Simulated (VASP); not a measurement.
# InSbH2 in VASP: notebook

The runs below take InSbH2 through single point, with PBE+D3(BJ).

All numbers are computed with VASP 6.6.1; they aren't measurements. Logs are shortened: lines on timing, memory, paths and dates and some standing lists are left out, and cuts for length are marked.

### 1 The cell of the first run

The cell holds a slab with vacuum, 4 atoms: a = 4.645 Å, b = 4.645 Å, c = 18.775 Å, α = 90.00°, β = 90.00°, γ = 120.00°.

### 2 Single point, PBE+D3(BJ)

Input file INCAR:

```
ALGO = Normal
DIPOL = 0.5 0.5 0.299
EDIFF = 1E-6
ENCUT = 400
GGA = PE
GGA_COMPAT = F
IDIPOL = 3
ISIF = 2
ISMEAR = 0
IVDW = 12
LASPH = T
LCHARG = T
LDIPOL = T
LELF = T
LREAL = F
LVACPOTAV = T
LVHAR = T
LWAVE = F
NBANDS = 18
NELM = 120
NELMDL = -8
PREC = Accurate
SIGMA = 0.05
```

Input file KPOINTS:

```
k-points
0
Gamma
  6 6 1
```

Input file POSCAR:

```
InSbH2
1.0
    4.6453219063      0.0000000000      0.0000000000
   -2.3226609532      4.0229667796      0.0000000000
    0.0000000000      0.0000000000     18.7745581424
In Sb H
1 1 2
Direct
    0.3333333333      0.6666666667      0.2543100139
    0.6666666667      0.3333333333      0.2130542817
    0.0807861506      0.5403932509      0.3635003333
   -0.0807861506      0.4596067491      0.3635003333
```

Potentials or basis: VASP PAW PBE potentials, release 64 (In_d, Sb, H).

The run is started by

```sh
> cat potpaw_PBE.64/In_d/POTCAR potpaw_PBE.64/Sb/POTCAR potpaw_PBE.64/H/POTCAR > POTCAR
> mpirun -np 1 vasp_std > vasp.out
```

OUTCAR:

```text
EDIFF = 1E-6
   ENCUT = 400
   GGA = PE
   ISIF = 2
   ISMEAR = 0
   IVDW = 12
   LASPH = T
   LREAL = F
   NELM = 120
   NELMDL = -8
   PREC = Accurate
 IVDW          = 12

 ion  position               nearest neighbor table
   1  0.333  0.667  0.254-   3 2.29   2 2.79   2 2.79   2 2.79
   2  0.667  0.333  0.213-   1 2.79   1 2.79   1 2.79
   3  0.081  0.540  0.364-   4 0.65   1 2.29
   4  0.919  0.460  0.364-   3 0.65

  LATTYP: Found a hexagonal cell.
 ALAT       =     4.6453219063
 C/A-ratio  =     4.0416054089

  Lattice vectors:

 A1 = (   4.6453219063,   0.0000000000,   0.0000000000)
 A2 = (  -2.3226609532,   4.0229667796,   0.0000000000)
 A3 = (   0.0000000000,   0.0000000000,  18.7745581424)

Analysis of symmetry for initial positions (statically):
=====================================================================
 Subroutine PRICEL returns:
 Original cell was already a primitive cell.

 Routine SETGRP: Setting up the symmetry group for a
 hexagonal supercell.

 Subroutine GETGRP returns: Found  2 space group operations
 (whereof  2 operations were pure point group operations)
 out of a pool of 24 trial point group operations.

The static configuration has the point symmetry C_1h.

Analysis of symmetry for dynamics (positions and initial velocities):
=====================================================================
 Subroutine PRICEL returns:
 Original cell was already a primitive cell.

 Routine SETGRP: Setting up the symmetry group for a
 hexagonal supercell.

 Subroutine GETGRP returns: Found  2 space group operations
 (whereof  2 operations were pure point group operations)
 out of a pool of 24 trial point group operations.

The dynamic configuration has the point symmetry C_1h.

 Subroutine INISYM returns: Found  2 space group operations
 (whereof  2 operations are pure point group operations),
 and found     1 'primitive' translations

----------------------------------------------------------------------------------------

                                     Primitive cell

  volume of cell :     350.8585

  direct lattice vectors                    reciprocal lattice vectors
     4.645321906  0.000000000  0.000000000     0.215270334  0.124286385  0.000000000
    -2.322660953  4.022966780  0.000000000     0.000000000  0.248572771  0.000000000
     0.000000000  0.000000000 18.774558142     0.000000000  0.000000000  0.053263570

  length of vectors
     4.645321906  4.645321906 18.774558142     0.248572771  0.248572771  0.053263570

  position of ions in fractional coordinates (direct lattice)
     0.333333333  0.666666667  0.254310014
     0.666666667  0.333333333  0.213054282
     0.080786151  0.540393251  0.363500333
     0.919213849  0.459606749  0.363500333

  ion indices of the primitive-cell ions
   primitive index   ion index
                 1           1
                 2           2
                 3           3
                 4           4

----------------------------------------------------------------------------------------

 KPOINTS: k-points

Automatic generation of k-mesh.
 Grid dimensions read from file:
 generate k-points for:    6    6    1

 Generating k-lattice:

  Cartesian coordinates                     Fractional coordinates (reciprocal lattice)
     0.035878389  0.020714398  0.000000000     0.166666667  0.000000000  0.000000000
     0.000000000  0.041428795  0.000000000     0.000000000  0.166666667  0.000000000
     0.000000000  0.000000000  0.053263570     0.000000000  0.000000000  1.000000000

  Length of vectors
     0.041428795  0.041428795  0.053263570

  Shift w.r.t. Gamma in fractional coordinates (k-lattice)
     0.000000000  0.000000000  0.000000000

 Subroutine IBZKPT returns following result:
 ===========================================

 Found     13 irreducible k-points:

 Following reciprocal coordinates:
            Coordinates               Weight
  0.000000  0.000000  0.000000      1.000000
  0.166667  0.000000  0.000000      2.000000
  0.000000  0.166667  0.000000      4.000000
  0.333333 -0.000000  0.000000      2.000000
  0.000000  0.333333  0.000000      4.000000
  0.500000  0.000000  0.000000      1.000000
  0.000000  0.500000  0.000000      2.000000
  0.166667  0.166667  0.000000      4.000000
 -0.166667  0.333333  0.000000      2.000000
  0.333333  0.166667  0.000000      4.000000
 -0.166667  0.500000  0.000000      4.000000
  0.500000  0.333333  0.000000      4.000000
  0.333333  0.333333  0.000000      2.000000
   k-points           NKPTS =     13   k-points in BZ     NKDIM =     13   number of bands    NBANDS=     18
   number of dos      NEDOS =    301   number of ions     NIONS =      4
   total plane-waves  NPLWV = 113400
   dimension x,y,z NGX =    30 NGY =   30 NGZ =  126
   dimension x,y,z NGXF=    60 NGYF=   60 NGZF=  252
   ions per type =               1   1   2
   NGX,Y,Z   is equivalent  to a cutoff of  10.74, 10.74, 11.16 a.u.
   NGXF,Y,Z  is equivalent  to a cutoff of  21.47, 21.47, 22.31 a.u.
 SYSTEM =  unknown system
   PREC   = accura    normal or accurate (medium, high low for compatibility)
   ISTART =      0    job   : 0-new  1-cont  2-samecut
   ICHARG =      2    charge: 1-file 2-atom 10-const
   ISPIN  =      1    spin polarized calculation?
   LNONCOLLINEAR =      F non collinear calculations
   LSORBIT =      F    spin-orbit coupling
   LASPH  =      T    aspherical Exc in radial PAW
   ENCUT  =  400.0 eV  29.40 Ry    5.42 a.u.   7.58  7.58 30.62*2*pi/ulx,y,z
   NELM   =    120;   NELMIN=  2; NELMDL= -8     # of ELM steps
   EDIFF  = 0.1E-05   stopping-criterion for ELM
   LREAL  =      F    real-space projection
   EDIFFG = 0.1E-04   stopping-criterion for IOM
   NSW    =      0    number of steps for IOM
   IBRION =     -1    ionic relax: 0-MD 1-quasi-New 2-CG
   NFREE  =      0    steps in history (QN), initial steepest desc. (CG)
   ISIF   =      2    stress and relaxation
   ISYM   =      2    0-nonsym 1-usesym 2-fastsym
   POTIM  = 0.5000    time-step for ionic-motion
   TEBEG  =    0.0;   TEEND  =   0.0 temperature during run
   PSTRESS=    0.0 pullay stress
   NELECT =      20.0000    total number of electrons
   NUPDOWN=      -1.0000    fix difference up-down
   EMIN   =  10.00;   EMAX   =-10.00  energy-range for DOS
   EFERMI =   0.00;   METHOD = LEGACY
   ISMEAR =     0;   SIGMA  =   0.05  broadening in eV -4-tet -1-fermi 0-gaus
   EFERMI_NEDOS =   21; number of points for ismear=-14 and -15
   IALGO  =     38    algorithm
   IMIX   =      4    mixing-type and parameters
     AMIX     =   0.40;   BMIX     =  1.00
     AMIX_MAG =   1.60;   BMIX_MAG =  1.00
  volume/ion in A,a.u.               =      87.71       591.93
  Fermi-wavevector in a.u.,A,eV,Ry     =   0.630049  1.190620  5.400988  0.396961
  Thomas-Fermi vector in A             =   1.692548
   LORBIT       =      0    0 simple, 1 ext, 2 COOP (PROOUT), +10 PAW based schemes
   GGA     = PE    functional components
   LHFCALC =     F    Hartree Fock is set to
   AEXX    =    0.0000 exact exchange contribution
   IVDW    =    12    specifies the selected vdW correction
   LEPSILON=     F    determine dielectric tensor
   LRPA    =     F    only Hartree local field effects (RPA)
 non-spin polarized calculation
 Gauss-broadening in eV      SIGMA  =   0.05
  energy-cutoff  :      400.00
  volume of cell :      350.86
 maximum number of plane-waves:      6407
   NGX = 15   NGY = 15   NGZ = 61

 dipolmoment           0.000000      0.000000      0.000022 electrons x Angstroem

 number of electron      20.0000007 magnetization

 dipolmoment           0.000000      0.000000     -0.143370 electrons x Angstroem

 Free energy of the ion-electron system (eV)
  ---------------------------------------------------
  ext. energy  EPLUGINS =         0.00000000
  ---------------------------------------------------
  free energy    TOTEN  =       -12.25449048 eV

  energy without entropy =      -12.25449048  energy(sigma->0) =      -12.25449048

 E-fermi :  -2.3792     XC(G=0):  -2.6008

 val. band max:       -2.5897047286   @ k =   0.0000   0.0000   0.0000
 cond. band min:      -1.9675667777   @ k =   0.0000   0.0000   0.0000
 fundamental gap:      0.6221379509
 Fermi energy:        -2.3791865076

 k-point     1 :       0.0000    0.0000    0.0000
  band No.  band energies     occupation
      1     -16.9381      2.00000
      2     -16.8625      2.00000
      3     -16.8499      2.00000
      4     -16.7767      2.00000
      5     -16.7475      2.00000
      6     -12.1154      2.00000
[... 10 lines left out ...]
     17       2.3393      0.00000
     18       3.4509      0.00000

 k-point     2 :       0.1667    0.0000    0.0000
  band No.  band energies     occupation
      1     -16.9322      2.00000
      2     -16.8611      2.00000
      3     -16.8559      2.00000
      4     -16.7814      2.00000
      5     -16.7421      2.00000
      6     -11.9121      2.00000
[... 10 lines left out ...]
     17       2.6490      0.00000
     18       3.6609      0.00000

 k-point     3 :       0.0000    0.1667    0.0000
  band No.  band energies     occupation
      1     -16.9335      2.00000
      2     -16.8677      2.00000
      3     -16.8505      2.00000
      4     -16.7733      2.00000
      5     -16.7475      2.00000
      6     -11.9243      2.00000
[... 10 lines left out ...]
     17       2.5523      0.00000
     18       3.6305      0.00000

 k-point     4 :       0.3333   -0.0000    0.0000
  band No.  band energies     occupation
      1     -16.9194      2.00000
      2     -16.8694      2.00000
      3     -16.8591      2.00000
      4     -16.7899      2.00000
      5     -16.7306      2.00000
      6     -11.3671      2.00000
[... 10 lines left out ...]
     17       3.4983      0.00000
     18       3.9362      0.00000

 k-point     5 :       0.0000    0.3333    0.0000
  band No.  band energies     occupation
      1     -16.9253      2.00000
      2     -16.8781      2.00000
      3     -16.8510      2.00000
      4     -16.7719      2.00000
      5     -16.7414      2.00000
      6     -11.4434      2.00000
[... 10 lines left out ...]
     17       3.4464      0.00000
     18       3.9327      0.00000

 k-point     6 :       0.5000    0.0000    0.0000
  band No.  band energies     occupation
      1     -16.9116      2.00000
      2     -16.8779      2.00000
      3     -16.8583      2.00000
      4     -16.7938      2.00000
      5     -16.7245      2.00000
      6     -10.8882      2.00000
[... 10 lines left out ...]
     17       4.0504      0.00000
     18       4.2184      0.00000

 k-point     7 :       0.0000    0.5000    0.0000
  band No.  band energies     occupation
      1     -16.9219      2.00000
      2     -16.8830      2.00000
      3     -16.8510      2.00000
      4     -16.7733      2.00000
      5     -16.7359      2.00000
      6     -11.1138      2.00000
[... 10 lines left out ...]
     17       3.9817      0.00000
     18       4.0752      0.00000

 k-point     8 :       0.1667    0.1667    0.0000
  band No.  band energies     occupation
      1     -16.9243      2.00000
      2     -16.8705      2.00000
      3     -16.8554      2.00000
      4     -16.7817      2.00000
      5     -16.7374      2.00000
      6     -11.5532      2.00000
[... 10 lines left out ...]
     17       3.1095      0.00000
     18       3.9343      0.00000

 k-point     9 :      -0.1667    0.3333    0.0000
  band No.  band energies     occupation
      1     -16.9272      2.00000
      2     -16.8776      2.00000
      3     -16.8496      2.00000
      4     -16.7663      2.00000
      5     -16.7481      2.00000
      6     -11.5921      2.00000
[... 10 lines left out ...]
     17       3.3208      0.00000
     18       4.0424      0.00000

 k-point    10 :       0.3333    0.1667    0.0000
  band No.  band energies     occupation
      1     -16.9123      2.00000
      2     -16.8797      2.00000
      3     -16.8570      2.00000
      4     -16.7885      2.00000
      5     -16.7285      2.00000
      6     -10.9870      2.00000
[... 10 lines left out ...]
     17       3.7649      0.00000
     18       4.1897      0.00000

 k-point    11 :      -0.1667    0.5000    0.0000
  band No.  band energies     occupation
      1     -16.9191      2.00000
      2     -16.8848      2.00000
      3     -16.8509      2.00000
      4     -16.7719      2.00000
      5     -16.7384      2.00000
      6     -11.1298      2.00000
[... 10 lines left out ...]
     17       3.7888      0.00000
     18       3.9760      0.00000

 k-point    12 :       0.5000    0.3333    0.0000
  band No.  band energies     occupation
      1     -16.9175      2.00000
      2     -16.8824      2.00000
      3     -16.8531      2.00000
      4     -16.7780      2.00000
      5     -16.7345      2.00000
      6     -11.0885      2.00000
[... 10 lines left out ...]
     17       3.7363      0.00000
     18       4.2570      0.00000

 k-point    13 :       0.3333    0.3333    0.0000
  band No.  band energies     occupation
      1     -16.9101      2.00000
      2     -16.8879      2.00000
      3     -16.8537      2.00000
      4     -16.7801      2.00000
      5     -16.7328      2.00000
      6     -10.8596      2.00000
[... 10 lines left out ...]
     17       3.9895      0.00000
     18       4.3605      0.00000

------------------------ aborting loop because EDIFF is reached ----------------------------------------

 Edisp (eV)   -0.36366

 E8    (eV) :    -0.1712

  FORCE on cell =-STRESS in cart. coord.  units (eV):
  Direction    XX          YY          ZZ          XY          YZ          ZX
  --------------------------------------------------------------------------------------
  -------------------------------------------------------------------------------------
  Total       2.64797     0.69924     2.37535     1.68765     0.11157     0.19325
  in kB      12.09182     3.19307    10.84691     7.70655     0.50948     0.88245
  external pressure =        8.71 kB  Pullay stress =        0.00 kB

 VOLUME and BASIS-vectors are now :
 -----------------------------------------------------------------------------
  energy-cutoff  :      400.00
  volume of cell :      350.86
      direct lattice vectors                 reciprocal lattice vectors
     4.645321906  0.000000000  0.000000000     0.215270334  0.124286385  0.000000000
    -2.322660953  4.022966780  0.000000000     0.000000000  0.248572771  0.000000000
     0.000000000  0.000000000 18.774558142     0.000000000  0.000000000  0.053263570

 POSITION                                       TOTAL-FORCE (eV/Angst)
 -----------------------------------------------------------------------------------
     -0.00000      2.68198      4.77456         0.313120      0.180780     -0.600267
      2.32266      1.34099      4.00000        -0.295996     -0.170893     -0.457661
     -0.87987      2.17398      6.82456         4.213949      2.432925      0.749827
      3.20253      1.84898      6.82456        -4.231073     -2.442811      0.308102
 -----------------------------------------------------------------------------------
    total drift:                               -0.000250     -0.000151     -0.000497

  FREE ENERGIE OF THE ION-ELECTRON SYSTEM (eV)
  ---------------------------------------------------
  free  energy   TOTEN  =       -12.6181456949 eV

  energy  without entropy=      -12.6181456949  energy(sigma->0) =      -12.61814569

 vacuum level on the upper side and lower side of the slab         1.279         2.667
```

It took 2.3 min on 1 thread of Intel Xeon 8481C, shared host; peak memory 0.36 GiB.

Results:

* Free energy: -12.6181 eV
* Largest force: 4.923 eV/Å
* Band gap on the k mesh: 0.62 eV
* Dispersion energy per atom: -0.091 eV

Forces in eV/Å, atoms in the order of the input:
```
In   0.313  0.181 -0.600
Sb  -0.296 -0.171 -0.458
H    4.214  2.433  0.750
H   -4.231 -2.443  0.308
```

Caveat: spin-orbit coupling is left out, which moves the levels of the heavy elements.

(Continued in part 2 of 2.)
